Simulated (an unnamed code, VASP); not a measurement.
**Two plane-wave programs on AlRu**

INCAR

```
PREC = Accurate
ENCUT = 520
EDIFF = 1E-6
ISMEAR = 0
SIGMA = 0.15
LREAL = F
LASPH = T
NELM = 100
ALGO = Fast
ISIF = 2
LWAVE = F
LCHARG = F
GGA = PE
NBANDS = 16
```

KPOINTS

```
Automatic mesh
0
Gamma
  20 20 20
```

POSCAR

```
AlRu
1.0
    3.0040847246      0.0000000000      0.0000000000
    0.0000000000      2.9590234537      0.0000000000
    0.0000000000      0.0000000000      3.0040847246
Al Ru
1 1
Direct
    0.0000000000      0.0000000000      0.0000000000
    0.5000000000      0.5000000000      0.5000000000
```

Input for the unnamed code:

```yaml
crystal:
  lattice:
    - [3.0040847246, 0.0, 0.0]
    - [0.0, 2.9590234537, 0.0]
    - [0.0, 0.0, 3.0040847246]
  atoms:
    - { symbol: Al, position: [0.0, 0.0, 0.0] }
    - { symbol: Ru, position: [0.5, 0.5, 0.5] }
basis:
  ecutwfc: 420
kpoints:
  mp_grid: { grid: [20, 20, 20] }
hamiltonian:
  xc: pbe
scf:
  occupations: { method: gaussian, width: 0.15 }
output:
  forces: true
  stress: true
  eigenvalues: true
```

Change from the starting cell: strain -0.0150 x Voigt [0, 1, 0, 0, 0, 0], atoms carried along.

Alike in both runs: task single point; functional PBE; k mesh 20 × 20 × 20; occupations gaussian, width 0.15 eV; no spin polarisation.

|  | VASP | unnamed code |
| --- | --- | --- |
| version | VASP 6.6.1 | unnamed code |
| potentials or method | VASP PAW PBE potentials, release 64 (Al, Ru_pv) | scalar-relativistic, plane waves, PAW |
| plane-wave cutoff (eV) | 520 | 420 |
| valence electrons in the cell | 17 | 19 |

```csv
,VASP,unnamed code,unnamed code less VASP
gap on the k mesh at the Fermi level (eV),none,none,-
pressure (GPa),3.2,3.2,+0.03
"traceless stress, the component that is largest in VASP (GPa)",1.78,1.77,-0.008
```

A gap of «none» marks a metal or a gap that the smearing closes. VASP's potentials hold 17 valence electrons a cell and the unnamed code's 19, so a difference there can come from the potentials and not from the codes.

Cost of the runs:

|  | unnamed code | VASP |
| --- | --- | --- |
| wall time | 11 s | not given |
| run on | 1 thread | 1 core |
| processor | Arm Neoverse V2 | Intel Xeon 6975P-C (Granite Rapids) |
| launch command | `dft run input.yaml --threads 1 --pin off --max-ram 2560MiB --backend cpu --events-out ev --progress --plain --runs-dir out` | `mpirun -np 1 vasp_std > vasp.out` |

Each time is that of a single run on a host shared with other jobs, which can slow it. A time includes anything else that the run computed. The unnamed code was a development build.
